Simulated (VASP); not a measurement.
# ZrSi2 (Cmcm) in VASP: notebook

The runs below take ZrSi2 through single point, with PBE+D3(BJ), revPBE, PBE+D4.

Everything below comes from runs of VASP 6.6.1. Logs are shortened: lines on timing, memory, paths and dates and some standing lists are left out, and cuts for length are marked.

### Step 1. The cell of the first run

It takes space group Cmcm (No. 63, orthorhombic). The conventional cell has a = 3.684 Å, b = 14.535 Å, c = 3.645 Å, α = 90.00°, β = 90.00°, γ = 90.00°. Zr (site symmetry m2m) has 10 Si at 2.69 to 2.95 Å and 6 Zr at 3.54 to 3.68 Å within 3.7 Å. Within 3.2 Å of Si (site symmetry m2m) lie 2 Si at 2.41 Å and 6 Zr at 2.69 to 2.95 Å. Within 3.4 Å of Si (site symmetry m2m) lie 8 Si at 2.59 to 3.39 Å and 4 Zr at 2.79 to 2.80 Å.

### Step 2. Single point, PBE+D3(BJ) (16.27 Å³/atom)

File INCAR:

```
PREC = Accurate
ENCUT = 520
EDIFF = 1E-6
ISMEAR = 0
SIGMA = 0.05
LREAL = False
LASPH = True
NELM = 80
ALGO = Normal
ISIF = 2
LWAVE = False
LCHARG = True
GGA = PE
IVDW = 12
LELF = True
LVHAR = True
NBANDS = 29
```

File KPOINTS:

```
regular mesh
0
Gamma
  6 6 6
```

File POSCAR:

```
ZrSi2
1.0
    1.8421973618     -7.2677139652      0.0000000000
    1.8421973618      7.2677139652      0.0000000000
    0.0000000000      0.0000000000      3.6452015977
Zr Si
2 4
Direct
    0.6045004146      0.3954995854      0.2500000000
    0.3954995854      0.6045004146      0.7500000000
    0.9459343611      0.0540656389      0.2500000000
    0.0540656389      0.9459343611      0.7500000000
    0.2500071240      0.7499928760      0.2500000000
    0.7499928760      0.2500071240      0.7500000000
```

Potentials or basis: VASP PAW PBE potentials, release 64 (Zr_sv, Si).

On the command line:

```bash
cat potpaw_PBE.64/Zr_sv/POTCAR potpaw_PBE.64/Si/POTCAR > POTCAR
mpirun -np 1 vasp_std > vasp.out
```

OUTCAR:

```text
PREC = Accurate
   ENCUT = 520
   EDIFF = 1E-6
   ISMEAR = 0
   LREAL = False
   LASPH = True
   NELM = 80
   ISIF = 2
   GGA = PE
   IVDW = 12
 IVDW          = 12

 ion  position               nearest neighbor table
   1  0.605  0.395  0.250-   4 2.69   4 2.69   4 2.69   4 2.69   6 2.79   6 2.79   5 2.80   5 2.80
                             3 2.95   3 2.95   2 3.54   2 3.54
   2  0.395  0.605  0.750-   3 2.69   3 2.69   3 2.69   3 2.69   5 2.79   5 2.79   6 2.80   6 2.80
                             4 2.95   4 2.95   1 3.54   1 3.54
   3  0.946  0.054  0.250-   4 2.41   4 2.41   2 2.69   2 2.69   2 2.69   2 2.69   1 2.95   1 2.95

   4  0.054  0.946  0.750-   3 2.41   3 2.41   1 2.69   1 2.69   1 2.69   1 2.69   2 2.95   2 2.95

   5  0.250  0.750  0.250-   6 2.59   6 2.59   6 2.59   6 2.59   2 2.79   2 2.79   1 2.80   1 2.80

   6  0.750  0.250  0.750-   5 2.59   5 2.59   5 2.59   5 2.59   1 2.79   1 2.79   2 2.80   2 2.80

  LATTYP: Found a base centered orthorhombic cell.
 ALAT       =     3.6843947236
 B/A-ratio  =     3.9451331958
 C/A-ratio  =     0.9893623977

  Lattice vectors:

 A1 = (   1.8421973618,  -7.2677139652,   0.0000000000)
 A2 = (   1.8421973618,   7.2677139652,   0.0000000000)
 A3 = (   0.0000000000,   0.0000000000,   3.6452015977)

Analysis of symmetry for initial positions (statically):
=====================================================================
 Subroutine PRICEL returns:
 Original cell was already a primitive cell.

 Routine SETGRP: Setting up the symmetry group for a
 base centered orthorhombic supercell.

 Subroutine GETGRP returns: Found  8 space group operations
 (whereof  4 operations were pure point group operations)
 out of a pool of  8 trial point group operations.

The static configuration has the point symmetry C_2h.
 The point group associated with its full space group is D_2h.

Analysis of symmetry for dynamics (positions and initial velocities):
=====================================================================
 Subroutine PRICEL returns:
 Original cell was already a primitive cell.

 Routine SETGRP: Setting up the symmetry group for a
 base centered orthorhombic supercell.

 Subroutine GETGRP returns: Found  8 space group operations
 (whereof  4 operations were pure point group operations)
 out of a pool of  8 trial point group operations.

The dynamic configuration has the point symmetry C_2h.
 The point group associated with its full space group is D_2h.

 Subroutine INISYM returns: Found  8 space group operations
 (whereof  4 operations are pure point group operations),
 and found     1 'primitive' translations

----------------------------------------------------------------------------------------

                                     Primitive cell

  volume of cell :      97.6080

  direct lattice vectors                    reciprocal lattice vectors
     1.842197362 -7.267713965  0.000000000     0.271415002 -0.068797424  0.000000000
     1.842197362  7.267713965  0.000000000     0.271415002  0.068797424  0.000000000
     0.000000000  0.000000000  3.645201598     0.000000000  0.000000000  0.274333250

  length of vectors
     7.497556762  7.497556762  3.645201598     0.279998551  0.279998551  0.274333250

  position of ions in fractional coordinates (direct lattice)
     0.604500415  0.395499585  0.250000000
     0.395499585  0.604500415  0.750000000
     0.945934361  0.054065639  0.250000000
     0.054065639  0.945934361  0.750000000
     0.250007124  0.749992876  0.250000000
     0.749992876  0.250007124  0.750000000

  ion indices of the primitive-cell ions
   primitive index   ion index
                 1           1
                 2           2
                 3           3
                 4           4
                 5           5
                 6           6

----------------------------------------------------------------------------------------

 KPOINTS: regular mesh

Automatic generation of k-mesh.
 Grid dimensions read from file:
 generate k-points for:    6    6    6

 Generating k-lattice:

  Cartesian coordinates                     Fractional coordinates (reciprocal lattice)
     0.045235834 -0.011466237  0.000000000     0.166666667  0.000000000  0.000000000
     0.045235834  0.011466237  0.000000000     0.000000000  0.166666667  0.000000000
     0.000000000  0.000000000  0.045722208     0.000000000  0.000000000  0.166666667

  Length of vectors
     0.046666425  0.046666425  0.045722208

  Shift w.r.t. Gamma in fractional coordinates (k-lattice)
     0.000000000  0.000000000  0.000000000

 Subroutine IBZKPT returns following result:
 ===========================================

 Found     52 irreducible k-points:

 Following reciprocal coordinates:
            Coordinates               Weight
  0.000000  0.000000  0.000000      1.000000
  0.166667  0.000000  0.000000      4.000000
  0.333333  0.000000  0.000000      4.000000
  0.500000  0.000000  0.000000      2.000000
  0.166667  0.166667  0.000000      2.000000
  0.333333  0.166667  0.000000      4.000000
[... 16 lines left out ...]
  0.333333  0.333333  0.166667      4.000000
  0.500000  0.333333  0.166667      8.000000
 [... further k-points ...]
   k-points           NKPTS =     52   k-points in BZ     NKDIM =     52   number of bands    NBANDS=     29
   number of dos      NEDOS =    301   number of ions     NIONS =      6
   total plane-waves  NPLWV =  87808
   dimension x,y,z NGX =    56 NGY =   56 NGZ =   28
   dimension x,y,z NGXF=   112 NGYF=  112 NGZF=   56
   ions per type =               2   4
   NGX,Y,Z   is equivalent  to a cutoff of  12.42, 12.42, 12.77 a.u.
   NGXF,Y,Z  is equivalent  to a cutoff of  24.83, 24.83, 25.54 a.u.
 SYSTEM =  unknown system
   PREC   = accura    normal or accurate (medium, high low for compatibility)
   ISTART =      0    job   : 0-new  1-cont  2-samecut
   ICHARG =      2    charge: 1-file 2-atom 10-const
   ISPIN  =      1    spin polarized calculation?
   LNONCOLLINEAR =      F non collinear calculations
   LSORBIT =      F    spin-orbit coupling
   LASPH  =      T    aspherical Exc in radial PAW
   ENCUT  =  520.0 eV  38.22 Ry    6.18 a.u.  13.94 13.94  6.78*2*pi/ulx,y,z
   NELM   =     80;   NELMIN=  2; NELMDL= -5     # of ELM steps
   EDIFF  = 0.1E-05   stopping-criterion for ELM
   LREAL  =      F    real-space projection
   EDIFFG = 0.1E-04   stopping-criterion for IOM
   NSW    =      0    number of steps for IOM
   IBRION =     -1    ionic relax: 0-MD 1-quasi-New 2-CG
   NFREE  =      0    steps in history (QN), initial steepest desc. (CG)
   ISIF   =      2    stress and relaxation
   ISYM   =      2    0-nonsym 1-usesym 2-fastsym
   POTIM  = 0.5000    time-step for ionic-motion
   TEBEG  =    0.0;   TEEND  =   0.0 temperature during run
   PSTRESS=    0.0 pullay stress
   NELECT =      40.0000    total number of electrons
   NUPDOWN=      -1.0000    fix difference up-down
   EMIN   =  10.00;   EMAX   =-10.00  energy-range for DOS
   EFERMI =   0.00;   METHOD = LEGACY
   ISMEAR =     0;   SIGMA  =   0.05  broadening in eV -4-tet -1-fermi 0-gaus
   EFERMI_NEDOS =   21; number of points for ismear=-14 and -15
   IALGO  =     38    algorithm
   IMIX   =      4    mixing-type and parameters
     AMIX     =   0.40;   BMIX     =  1.00
     AMIX_MAG =   1.60;   BMIX_MAG =  1.00
  volume/ion in A,a.u.               =      16.27       109.78
  Fermi-wavevector in a.u.,A,eV,Ry     =   1.215998  2.297904 20.118282  1.478652
  Thomas-Fermi vector in A             =   2.351367
   LORBIT       =      0    0 simple, 1 ext, 2 COOP (PROOUT), +10 PAW based schemes
   GGA     = PE    functional components
   LHFCALC =     F    Hartree Fock is set to
   AEXX    =    0.0000 exact exchange contribution
   IVDW    =    12    specifies the selected vdW correction
   LEPSILON=     F    determine dielectric tensor
   LRPA    =     F    only Hartree local field effects (RPA)
 non-spin polarized calculation
 Gauss-broadening in eV      SIGMA  =   0.05
  energy-cutoff  :      520.00
  volume of cell :       97.61
 maximum number of plane-waves:      2646
   NGX = 27   NGY = 27   NGZ = 13

 number of electron      39.9999998 magnetization

 Free energy of the ion-electron system (eV)
  ---------------------------------------------------
  ext. energy  EPLUGINS =         0.00000000
  ---------------------------------------------------
  free energy    TOTEN  =       -42.66628873 eV

  energy without entropy =      -42.66442406  energy(sigma->0) =      -42.66535639

 E-fermi :  10.4617     XC(G=0): -11.3952

 val. band max:       10.4488025195   @ k =   0.3333   0.3333   0.1667
 cond. band min:      10.4832486307   @ k =   0.5000   0.5000   0.5000
 fundamental gap:      0.0344461113
 Fermi energy:        10.4616548672

 k-point     1 :       0.0000    0.0000    0.0000
  band No.  band energies     occupation
      1     -38.2996      2.00000
      2     -38.2837      2.00000
      3     -16.5714      2.00000
      4     -16.4146      2.00000
      5     -16.3870      2.00000
      6     -16.3751      2.00000
[... 21 lines left out ...]
     28      13.2804      0.00000
     29      14.4105      0.00000

 k-point     2 :       0.1667    0.0000    0.0000
  band No.  band energies     occupation
      1     -38.2970      2.00000
      2     -38.2813      2.00000
      3     -16.5610      2.00000
      4     -16.4666      2.00000
      5     -16.4332      2.00000
      6     -16.3721      2.00000
[... 21 lines left out ...]
     28      13.6326      0.00000
     29      14.4340      0.00000

 k-point     3 :       0.3333    0.0000    0.0000
  band No.  band energies     occupation
      1     -38.2918      2.00000
      2     -38.2765      2.00000
      3     -16.5707      2.00000
      4     -16.5385      2.00000
      5     -16.5235      2.00000
      6     -16.3664      2.00000
[... 638 lines left out ...]
      5     -16.5180      2.00000
      6     -16.4130      2.00000
[... 21 lines left out ...]
     28      14.4859      0.00000
     29      14.4895      0.00000

 k-point    24 :       0.5000    0.3333    0.1667
  band No.  band energies     occupation
      1     -38.2930      2.00000
      2     -38.2799      2.00000
      3     -16.5370      2.00000
      4     -16.4585      2.00000
      5     -16.4308      2.00000
      6     -16.4242      2.00000
[... 21 lines left out ...]
     28      14.3206      0.00000
     29      14.4255      0.00000

 [... further k-points ...]

------------------------ aborting loop because EDIFF is reached ----------------------------------------

 Edisp (eV)   -2.98288

 E8    (eV) :    -1.3551

  FORCE on cell =-STRESS in cart. coord.  units (eV):
  Direction    XX          YY          ZZ          XY          YZ          ZX
  --------------------------------------------------------------------------------------
  -------------------------------------------------------------------------------------
  Total      -0.39368    -0.44685    -0.39322     0.00000    -0.00000     0.00000
  in kB      -6.46206    -7.33480    -6.45444     0.00000    -0.00000     0.00000
  external pressure =       -6.75 kB  Pullay stress =        0.00 kB

 VOLUME and BASIS-vectors are now :
 -----------------------------------------------------------------------------
  energy-cutoff  :      520.00
  volume of cell :       97.61
      direct lattice vectors                 reciprocal lattice vectors
     1.842197362 -7.267713965  0.000000000     0.271415002 -0.068797424  0.000000000
     1.842197362  7.267713965  0.000000000     0.271415002  0.068797424  0.000000000
     0.000000000  0.000000000  3.645201598     0.000000000  0.000000000  0.274333250

 POSITION                                       TOTAL-FORCE (eV/Angst)
 -----------------------------------------------------------------------------------
      1.84220     -1.51896      0.91130         0.000000      0.004232     -0.000000
      1.84220      1.51896      2.73390         0.000000     -0.004232     -0.000000
      1.84220     -6.48185      0.91130         0.000000      0.002662      0.000000
      1.84220      6.48185      2.73390         0.000000     -0.002662     -0.000000
      1.84220      3.63375      0.91130         0.000000      0.002026     -0.000000
      1.84220     -3.63375      2.73390         0.000000     -0.002026     -0.000000
 -----------------------------------------------------------------------------------
    total drift:                                0.000000      0.000000      0.000000

  FREE ENERGIE OF THE ION-ELECTRON SYSTEM (eV)
  ---------------------------------------------------
  free  energy   TOTEN  =       -45.6491703828 eV

  energy  without entropy=      -45.6473057181  energy(sigma->0) =      -45.64823805
```

It took 2.6 min on 1 thread of AMD EPYC 9R45 (Zen 5), shared host; peak memory 0.32 GiB.

Results:

* Free energy: -45.6492 eV
* Pressure: -0.7 GPa
* Largest force: 0.004 eV/Å
* Band gap on the k mesh: zero (bands 20 and 21 overlap by 0.85 eV)
* Dispersion energy per atom: -0.497 eV

Forces on the atoms (eV/Å):
```
Zr   0.000  0.004  0.000
Zr   0.000 -0.004  0.000
Si   0.000  0.003  0.000
Si   0.000 -0.003  0.000
Si   0.000  0.002  0.000
Si   0.000 -0.002  0.000
```

Stress tensor (GPa, compression positive):
```
-0.65  0.00  0.00
 0.00 -0.73  0.00
 0.00  0.00 -0.65
```

Levels at points of the mesh, in eV from the Fermi level:
| k point | band 18 | band 19 | band 20 | band 21 | band 22 | band 23 |
| --- | --- | --- | --- | --- | --- | --- |
| (0.00, 0.00, 0.00) | -2.49 | -2.40 | -0.06 | 0.99 | 1.34 | 1.41 |
| (0.50, 0.00, 0.00) | -1.63 | -0.94 | -0.56 | -0.52 | 0.90 | 0.93 |
| (0.50, 0.50, 0.00) | -2.02 | -1.53 | 0.33 | 0.90 | 1.08 | 1.38 |
| (0.00, 0.00, 0.50) | -2.05 | -0.16 | -0.16 | 0.15 | 0.15 | 1.49 |
| (0.50, 0.00, 0.50) | -3.31 | -2.29 | -2.29 | 2.16 | 2.16 | 3.05 |
| (0.50, 0.50, 0.50) | -2.41 | -1.03 | -1.03 | 0.02 | 0.02 | 2.25 |

Caveat: three body term missing.

### Step 3. Single point, revPBE (16.33 Å³/atom)

This run uses another cell than the first one, of 16.33 Å³/atom.

File INCAR:

```
SYSTEM = ZrSi2
PREC     = Accurate       ! precision mode
ENCUT    = 520            ! plane-wave cutoff, eV
EDIFF    = 1E-7           ! SCF threshold, eV
ISMEAR   = 0              ! smearing method
SIGMA    = 0.05           ! smearing width, eV
LREAL    = .False.        ! projectors in reciprocal space
LASPH    = .True.         ! aspherical terms in the spheres
NELM     = 80             ! most SCF steps
ALGO     = Normal         ! electronic algorithm
ISIF     = 2              ! what is computed and relaxed
LWAVE    = .False.        ! write WAVECAR
LCHARG   = .True.         ! write CHGCAR
GGA      = RE             ! functional
LELF     = .True.         ! ELF
LVHAR    = .True.       
NBANDS   = 29             ! bands
```

File KPOINTS:

```
regular mesh
0
Gamma
  6 6 6
  0 0 0
```

File POSCAR:

```
ZrSi2
1.0
    1.8454443124     -7.2700147150      0.0000000000
    1.8454443124      7.2700147150      0.0000000000
    0.0000000000      0.0000000000      3.6516281158
Zr Si
2 4
Direct
    0.6043947742      0.3956052258      0.2500000000
    0.3956052258      0.6043947742      0.7500000000
    0.9457694432      0.0542305568      0.2500000000
    0.0542305568      0.9457694432      0.7500000000
    0.2499773802      0.7500226198      0.2500000000
    0.7500226198      0.2499773802      0.7500000000
```

Potentials or basis: VASP PAW PBE potentials, release 64 (Zr_sv, Si).

On the command line:

```bash
cat potpaw_PBE.64/Zr_sv/POTCAR potpaw_PBE.64/Si/POTCAR > POTCAR
mpirun -np 1 vasp_std > vasp.out
```

Wall time 2.7 min (1 thread of AMD EPYC 9R45 (Zen 5), shared host); peak memory 0.31 GiB.

Results (log left out):

```yaml
Free_energy: -40.9842 eV
Pressure: 5.2 GPa
Largest_force: 0.017 eV/Å
Band_gap_on_the_k_mesh: zero (bands 20 and 21 overlap by 0.86 eV)
```

Forces in eV/Å, atoms in the order of the input:
```
Zr   0.000 -0.001  0.000
Zr   0.000  0.001  0.000
Si   0.000 -0.017  0.000
Si   0.000  0.017  0.000
Si   0.000  0.001  0.000
Si   0.000 -0.001  0.000
```

Levels at points of the mesh, in eV from the Fermi level:
```
           k point  band 18  band 19  band 20  band 21  band 22  band 23
(0.00, 0.00, 0.00)    -2.49    -2.41    -0.06     0.96     1.33     1.41
(0.50, 0.00, 0.00)    -1.64    -0.94    -0.57    -0.53     0.89     0.93
(0.50, 0.50, 0.00)    -2.04    -1.53     0.33     0.87     1.07     1.36
(0.00, 0.00, 0.50)    -2.05    -0.17    -0.17     0.15     0.15     1.48
(0.50, 0.00, 0.50)    -3.31    -2.31    -2.31     2.15     2.15     3.03
(0.50, 0.50, 0.50)    -2.42    -1.04    -1.04     0.03     0.03     2.24
```

Caveat: the cell stands under pressure; the PAW data sets were made with another functional, which shifts forces and pressure a little.

(Continued in part 2 of 2.)

The gap in the log of VASP goes by the Fermi energy; the results here count the filled bands.